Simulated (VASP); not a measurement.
# MgTe (Imm2) in VASP: single point with HSE06

Aim: the single point of MgTe with HSE06.

Program: VASP 6.6.1. These are calculated values, not measurements. Logs are shortened: lines on timing, memory, paths and dates and some standing lists are left out, and cuts for length are marked.

**1. The cell of the first run**

It takes space group Imm2 (No. 44, orthorhombic). The conventional cell has a = 4.524 Å, b = 4.621 Å, c = 6.466 Å, α = 90.00°, β = 90.00°, γ = 90.00°. Within 3.7 Å of Mg (site symmetry mm2) lie 4 Te at 2.80 to 2.81 Å. Te (site symmetry mm2) has 4 Mg at 2.80 to 2.81 Å within 3.7 Å.

**2. Single point, HSE06 (shear xy strain -2.1%)**

Input file POSCAR:

```
MgTe
1.0
   -0.0344327268      3.2331198828      3.2331198828
    3.2331198828     -0.0344327268      3.2331198828
    3.1986871560      3.1986871560      0.0000000000
Mg Te
1 1
Direct
    0.0019730479      0.0019730479     -0.0019730479
    0.7480269521      0.7480269521      0.7519730479
```

Input file INCAR.step1:

```
ALGO     = Normal         # electronic algorithm
EDIFF    = 1E-5           # SCF threshold, eV
ENCUT    = 520            # plane-wave cutoff, eV
GGA      = PE             # functional
GGA_COMPAT= False        
ISIF     = 2              # what is computed and relaxed
ISMEAR   = 0              # smearing method
LASPH    = True           # aspherical terms in the spheres
LCHARG   = False          # write CHGCAR
LREAL    = False          # projectors in reciprocal space
LWAVE    = True           # write WAVECAR
NBANDS   = 11             # bands
NELM     = 120            # most SCF steps
PREC     = Accurate       # precision mode
SIGMA    = 0.01           # smearing width, eV
```

Input file INCAR.step2:

```
ALGO     = Normal         # electronic algorithm
EDIFF    = 1E-6           # SCF threshold, eV
ENCUT    = 520            # plane-wave cutoff, eV
GGA      = PE             # functional
GGA_COMPAT= False        
HFSCREEN = 0.2079         # screening, 1/A
ISIF     = 2              # what is computed and relaxed
ISMEAR   = 0              # smearing method
ISTART   = 1            
LASPH    = True           # aspherical terms in the spheres
LCHARG   = False          # write CHGCAR
LHFCALC  = True           # exact exchange
LREAL    = False          # projectors in reciprocal space
LWAVE    = False          # write WAVECAR
NBANDS   = 11             # bands
NELM     = 120            # most SCF steps
PREC     = Accurate       # precision mode
PRECFOCK = Normal       
SIGMA    = 0.01           # smearing width, eV
```

Input file KPOINTS:

```
k-points
0
Gamma
  6 6 6
```

Potentials or basis: VASP PAW PBE potentials, release 64 (Mg, Te).

Started as:

```console
$ cat potpaw_PBE.64/Mg/POTCAR potpaw_PBE.64/Te/POTCAR > POTCAR
$ cp INCAR.step1 INCAR
$ mpirun -np 1 vasp_std > vasp.out
$ cp INCAR.step2 INCAR
$ mpirun -np 1 vasp_std > vasp.out
```

OUTCAR:

```text
EDIFF = 1E-6
   ENCUT = 520
   GGA = PE
   HFSCREEN = 0.2079
   ISIF = 2
   ISMEAR = 0
   ISTART = 1
   LASPH = True
   LHFCALC = True
   LREAL = False
   NELM = 120
   PREC = Accurate
   PRECFOCK = Normal

 ion  position               nearest neighbor table
   1  0.002  0.002  0.998-   2 2.80   2 2.80   2 2.81   2 2.81
   2  0.748  0.748  0.752-   1 2.80   1 2.80   1 2.81   1 2.81

  LATTYP: Found a body centered orthorhombic cell.
 ALAT       =     4.5236267578
 B/A-ratio  =     1.0215292869
 C/A-ratio  =     1.4294370672

  Lattice vectors:

 A1 = (   0.0344327268,  -3.2331198828,  -3.2331198828)
 A2 = (  -0.0344327268,   3.2331198828,  -3.2331198828)
 A3 = (   3.2331198828,  -0.0344327268,   3.2331198828)

Analysis of symmetry for initial positions (statically):
=====================================================================
 Subroutine PRICEL returns:
 Original cell was already a primitive cell.

 Routine SETGRP: Setting up the symmetry group for a
 body centered orthorhombic supercell.

 Subroutine GETGRP returns: Found  4 space group operations
 (whereof  4 operations were pure point group operations)
 out of a pool of  8 trial point group operations.

The static configuration has the point symmetry C_2v.

Analysis of symmetry for dynamics (positions and initial velocities):
=====================================================================
 Subroutine PRICEL returns:
 Original cell was already a primitive cell.

 Routine SETGRP: Setting up the symmetry group for a
 body centered orthorhombic supercell.

 Subroutine GETGRP returns: Found  4 space group operations
 (whereof  4 operations were pure point group operations)
 out of a pool of  8 trial point group operations.

The dynamic configuration has the point symmetry C_2v.

 Subroutine INISYM returns: Found  4 space group operations
 (whereof  4 operations are pure point group operations),
 and found     1 'primitive' translations

----------------------------------------------------------------------------------------

                                     Primitive cell

  volume of cell :      67.5844

  direct lattice vectors                    reciprocal lattice vectors
    -0.034432727  3.233119883  3.233119883    -0.153019724  0.153019724  0.154649385
     3.233119883 -0.034432727  3.233119883     0.153019724 -0.153019724  0.154649385
     3.198687156  3.198687156  0.000000000     0.156314130  0.156314130 -0.154649385

  length of vectors
     4.572451636  4.572451636  4.523626758     0.265982150  0.265982150  0.269786298

  position of ions in fractional coordinates (direct lattice)
     0.001973048  0.001973048  0.998026952
     0.748026952  0.748026952  0.751973048

  ion indices of the primitive-cell ions
   primitive index   ion index
                 1           1
                 2           2

----------------------------------------------------------------------------------------

 KPOINTS: k-points

Automatic generation of k-mesh.
 Grid dimensions read from file:
 generate k-points for:    6    6    6

 Generating k-lattice:

  Cartesian coordinates                     Fractional coordinates (reciprocal lattice)
    -0.025503287  0.025503287  0.025774897     0.166666667  0.000000000  0.000000000
     0.025503287 -0.025503287  0.025774897     0.000000000  0.166666667  0.000000000
     0.026052355  0.026052355 -0.025774897    -0.000000000 -0.000000000  0.166666667

  Length of vectors
     0.044330358  0.044330358  0.044964383

  Shift w.r.t. Gamma in fractional coordinates (k-lattice)
     0.000000000  0.000000000  0.000000000

 Subroutine IBZKPT returns following result:
 ===========================================

 Found     46 irreducible k-points:

 Following reciprocal coordinates:
            Coordinates               Weight
  0.000000  0.000000  0.000000      1.000000
  0.166667  0.000000  0.000000      4.000000
  0.333333  0.000000  0.000000      4.000000
  0.500000  0.000000  0.000000      2.000000
  0.166667  0.166667  0.000000      2.000000
  0.333333  0.166667  0.000000      4.000000
[... 16 lines left out ...]
 -0.166667  0.333333  0.166667      4.000000
  0.500000  0.500000  0.166667      4.000000
 [... further k-points ...]
   k-points           NKPTS =     46   k-points in BZ     NKDIM =    216   number of bands    NBANDS=     11
   number of dos      NEDOS =    301   number of ions     NIONS =      2
   total plane-waves  NPLWV =  46656
   dimension x,y,z NGX =    36 NGY =   36 NGZ =   36
   dimension x,y,z NGXF=    72 NGYF=   72 NGZF=   72
   ions per type =               1   1
   NGX,Y,Z   is equivalent  to a cutoff of  13.09, 13.09, 13.23 a.u.
   NGXF,Y,Z  is equivalent  to a cutoff of  26.18, 26.18, 26.46 a.u.
 SYSTEM =  unknown system
   PREC   = accura    normal or accurate (medium, high low for compatibility)
   ISTART =      1    job   : 0-new  1-cont  2-samecut
   ICHARG =      0    charge: 1-file 2-atom 10-const
   ISPIN  =      1    spin polarized calculation?
   LNONCOLLINEAR =      F non collinear calculations
   LSORBIT =      F    spin-orbit coupling
   LASPH  =      T    aspherical Exc in radial PAW
   ENCUT  =  520.0 eV  38.22 Ry    6.18 a.u.   8.50  8.50  8.41*2*pi/ulx,y,z
   NELM   =    120;   NELMIN=  2; NELMDL=  0     # of ELM steps
   EDIFF  = 0.1E-05   stopping-criterion for ELM
   LREAL  =      F    real-space projection
   EDIFFG = 0.1E-04   stopping-criterion for IOM
   NSW    =      0    number of steps for IOM
   IBRION =     -1    ionic relax: 0-MD 1-quasi-New 2-CG
   NFREE  =      0    steps in history (QN), initial steepest desc. (CG)
   ISIF   =      2    stress and relaxation
   ISYM   =      3    0-nonsym 1-usesym 2-fastsym
   POTIM  = 0.5000    time-step for ionic-motion
   TEBEG  =    0.0;   TEEND  =   0.0 temperature during run
   PSTRESS=    0.0 pullay stress
   NELECT =       8.0000    total number of electrons
   NUPDOWN=      -1.0000    fix difference up-down
   EMIN   =  10.00;   EMAX   =-10.00  energy-range for DOS
   EFERMI =   0.00;   METHOD = LEGACY
   ISMEAR =     0;   SIGMA  =   0.01  broadening in eV -4-tet -1-fermi 0-gaus
   EFERMI_NEDOS =   21; number of points for ismear=-14 and -15
   IALGO  =     38    algorithm
   IMIX   =      1    mixing-type and parameters
     AMIX     =   0.40;   BMIX     =  1.00
     AMIX_MAG =   1.60;   BMIX_MAG =  1.00
  volume/ion in A,a.u.               =      33.79       228.04
  Fermi-wavevector in a.u.,A,eV,Ry     =   0.803815  1.518990  8.790977  0.646119
  Thomas-Fermi vector in A             =   1.911754
   LORBIT       =      0    0 simple, 1 ext, 2 COOP (PROOUT), +10 PAW based schemes
   GGA     = PE    functional components
   LHFCALC =     T    Hartree Fock is set to
   PRECFOCK=normal    Normal, Fast or Accurate (Low or Medium for compatibility)
   ENCUT4O =  -1.0   cutoff for four orbital integrals eV
   NKREDX  =     1    reduce k-point grid by
   NKREDY  =     1    reduce k-point grid by
   NKREDZ  =     1    reduce k-point grid by
   AEXX    =    0.2500 exact exchange contribution
   HFSCREEN=    0.2079 screening length (either q_TF or 0.3 A-1)
   HFSCREENC=   0.2079 screening length for correlation (either q_TF or 0.3 A-1)
   ENCUTFOCK=  -1.0 apply spherical cutoff to Coloumb kernel
   IVDW    =     0    specifies the selected vdW correction
   LEPSILON=     F    determine dielectric tensor
   LRPA    =     F    only Hartree local field effects (RPA)
 non-spin polarized calculation
 Gauss-broadening in eV      SIGMA  =   0.01
  energy-cutoff  :      520.00
  volume of cell :       67.58
 maximum number of plane-waves:      1838
 NGX is ok and might be reduce to    36
  NGX = 28; NGY = 28; NGZ = 28

 number of electron       8.0000000 magnetization

 Free energy of the ion-electron system (eV)
  ---------------------------------------------------
  ext. energy  EPLUGINS =         0.00000000
  ---------------------------------------------------
  free energy    TOTEN  =        -7.55576412 eV

  energy without entropy =       -7.55576412  energy(sigma->0) =       -7.55576412

 E-fermi :   1.4611     XC(G=0):  -6.5968

 val. band max:        1.3735711978   @ k =   0.0000   0.0000   0.0000
 cond. band min:       4.4591109265   @ k =   0.0000   0.0000   0.0000
 fundamental gap:      3.0855397288
 Fermi energy:         1.4611430077

 k-point     1 :       0.0000    0.0000    0.0000
  band No.  band energies     occupation
      1      -9.7970      2.00000
      2       1.2418      2.00000
      3       1.3041      2.00000
      4       1.3736      2.00000
      5       4.4591      0.00000
      6       7.5658      0.00000
      7       7.6786      0.00000
      8       7.7828      0.00000
      9      10.9127      0.00000
     10      10.9176      0.00000
     11      11.0744      0.00000

 k-point     2 :       0.1667    0.0000    0.0000
  band No.  band energies     occupation
      1      -9.6544      2.00000
      2       0.0333      2.00000
      3       1.1656      2.00000
      4       1.2459      2.00000
      5       5.3901      0.00000
      6       7.6459      0.00000
      7       7.9179      0.00000
      8       8.0413      0.00000
      9      10.2442      0.00000
     10      10.3208      0.00000
     11      11.5664      0.00000

 k-point     3 :       0.3333    0.0000    0.0000
  band No.  band energies     occupation
      1      -9.3322      2.00000
      2      -1.5481      2.00000
      3       0.9557      2.00000
      4       1.0189      2.00000
      5       5.5079      0.00000
      6       7.9063      0.00000
      7       7.9903      0.00000
      8       9.1028      0.00000
      9      10.8645      0.00000
     10      11.0557      0.00000
     11      11.0609      0.00000
[... 267 lines left out ...]
 k-point    23 :      -0.1667    0.3333    0.1667
  band No.  band energies     occupation
      1      -9.1020      2.00000
      2      -1.5286      2.00000
      3      -0.2780      2.00000
      4       0.4581      2.00000
      5       6.5711      0.00000
      6       7.1288      0.00000
      7       7.9270      0.00000
      8      10.1584      0.00000
      9      10.7365      0.00000
     10      12.3404      0.00000
     11      13.8483      0.00000

 k-point    24 :       0.5000    0.5000    0.1667
  band No.  band energies     occupation
      1      -8.9607      2.00000
      2      -1.7649      2.00000
      3      -0.2654      2.00000
      4       0.1175      2.00000
      5       5.3234      0.00000
      6       6.6756      0.00000
      7       9.8415      0.00000
      8      10.3799      0.00000
      9      11.9759      0.00000
     10      13.0880      0.00000
     11      14.1069      0.00000

 [... further k-points ...]

------------------------ aborting loop because EDIFF is reached ----------------------------------------

  FORCE on cell =-STRESS in cart. coord.  units (eV):
  Direction    XX          YY          ZZ          XY          YZ          ZX
  --------------------------------------------------------------------------------------
  -------------------------------------------------------------------------------------
  Total       -0.0923076     -0.0923076     -0.0959873      0.1688270      0.0000000      0.0000000
  in kB       -2.1882751     -2.1882751     -2.2755068      4.0022695      0.0000000      0.0000000
  external PRESSURE =      -2.2173524 kB  Pullay stress =       0.0000000 kB

 VOLUME and BASIS-vectors are now :
 -----------------------------------------------------------------------------
  energy-cutoff  :      520.00
  volume of cell :       67.58
      direct lattice vectors                 reciprocal lattice vectors
    -0.034432727  3.233119883  3.233119883    -0.153019724  0.153019724  0.154649385
     3.233119883 -0.034432727  3.233119883     0.153019724 -0.153019724  0.154649385
     3.198687156  3.198687156  0.000000000     0.156314130  0.156314130 -0.154649385

 POSITION                                       TOTAL-FORCE (eV/Angst)
 -----------------------------------------------------------------------------------
      3.19869      3.19869      0.01276         0.000000      0.000000     -0.002213
      4.79803      4.79803      4.83692        -0.000000     -0.000000      0.002213
 -----------------------------------------------------------------------------------
    total drift:                                0.000003     -0.000003      0.000170

  FREE ENERGIE OF THE ION-ELECTRON SYSTEM (eV)
  ---------------------------------------------------
  free  energy   TOTEN  =        -7.5557641192 eV

  energy  without entropy=       -7.5557641192  energy(sigma->0) =       -7.55576412
```

Wall time 29 min (1 thread of Intel Xeon 6975P-C (Granite Rapids), shared host); peak memory 0.36 GiB.

What came out:

```
Free energy            : -7.5558 eV
Pressure               : -0.2 GPa
Band gap on the k mesh : 3.09 eV
```

Forces in eV/Å, atoms in the order of the input:
```
Mg   0.000  0.000 -0.002
Te   0.000  0.000  0.002
```

Caveat: the cell differs from its parent crystal (shear xy strain -2.1%); the PAW data sets were made with another functional, which shifts forces and pressure a little; spin-orbit coupling is left out, which moves the levels of the heavy elements.
